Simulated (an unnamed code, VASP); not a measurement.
Two plane-wave programs on Ti

```
Ti
1.0
     4.56737    0.00000    0.00000
    -2.28369    3.95546    0.00000
     0.00000    0.00000    2.82624
Ti
3
Cartesian
  2.2837 1.3185 1.4131
  0.0000 2.6370 1.4131
  0.0000 0.0000 0.0000
```

Alike in both runs: task single point; functional PBE; k mesh 7 × 7 × 9; occupations gaussian, width 0.021 eV; no spin polarisation.

|  | VASP | unnamed code |
| --- | --- | --- |
| version | VASP 6.6.1 | unnamed code |
| potentials or method | VASP PAW PBE potentials, release 64 (Ti_sv) | unnamed-code PAW |
| plane-wave cutoff (eV) | 550 | 420 |
| valence electrons in the cell | 36 | 36 |

```csv
,VASP,unnamed code,unnamed code less VASP
gap on the k mesh at the Fermi level (eV),none,none,-
pressure (GPa),0.6,0.8,+0.24
"traceless stress, the component that is largest in VASP (GPa)",-0.18,-0.18,-0.003
```

A gap of «none» marks a metal or a gap that the smearing closes.

Cost of the runs:

- unnamed code: 1.5 s of wall time on 1 thread of an Intel Xeon at 2.3 GHz, started by `dft run input.yaml --threads 1 --pin off --max-ram 3584MiB --backend cpu --events-out ev --progress --plain --runs-dir out`.

Each run was timed once on a host shared with other jobs, which can slow it. A run may also have computed things that aren't shown. The unnamed code was a development build. These times show the scale of the cost.
